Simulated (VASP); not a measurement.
**Ru: single point with LDA**

The system is Ru, a slab with vacuum.

```xyz
6
Lattice="2.6749 0.0000 0.0000 0.0000 4.2243 0.0000 0.0000 0.0000 21.4053" Properties=species:S:1:pos:R:3 pbc="T T T"
Ru    2.0062    3.1683    8.0000
Ru    0.6687    1.0561    8.7722
Ru    0.6687    3.1683   10.3166
Ru    2.0062    1.0561   11.0887
Ru    2.0062    3.1683   12.6331
Ru    0.6687    1.0561   13.4053
```

* Program: VASP 6.6.1
* Task: single point
* Functional: LDA
* Potentials or basis: VASP PAW LDA potentials, release 64 (Ru_pv)
* Cutoff: 520 eV
* k mesh: 14 × 9 × 1
* Occupations: fermi-dirac, width 0.08 eV
* Spin: no spin polarisation

The largest force is 1.097 eV/Å. The band gap on the k mesh is zero (bands 42 and 43 overlap by 1.31 eV).

Forces in eV/Å, atoms in the order of the input:
```
Ru   0.000  0.000  1.097
Ru   0.000  0.000 -0.282
Ru   0.000  0.000 -0.014
Ru   0.000  0.000  0.014
Ru   0.000  0.000  0.282
Ru   0.000  0.000 -1.097
```

Levels at points of the mesh, in eV from the Fermi level:
```
           k point  band 40  band 41  band 42  band 43  band 44  band 45
(0.00, 0.00, 0.00)    -1.40    -1.15    -0.96    -0.37    -0.33    -0.01
(0.50, 0.00, 0.00)     0.09     0.21     0.21     1.01     1.01     1.55
```

Wall time 8.9 min on 1 thread of AMD EPYC 7R13 Processor (Zen 3), on a shared host, peak memory 0.43 GiB.
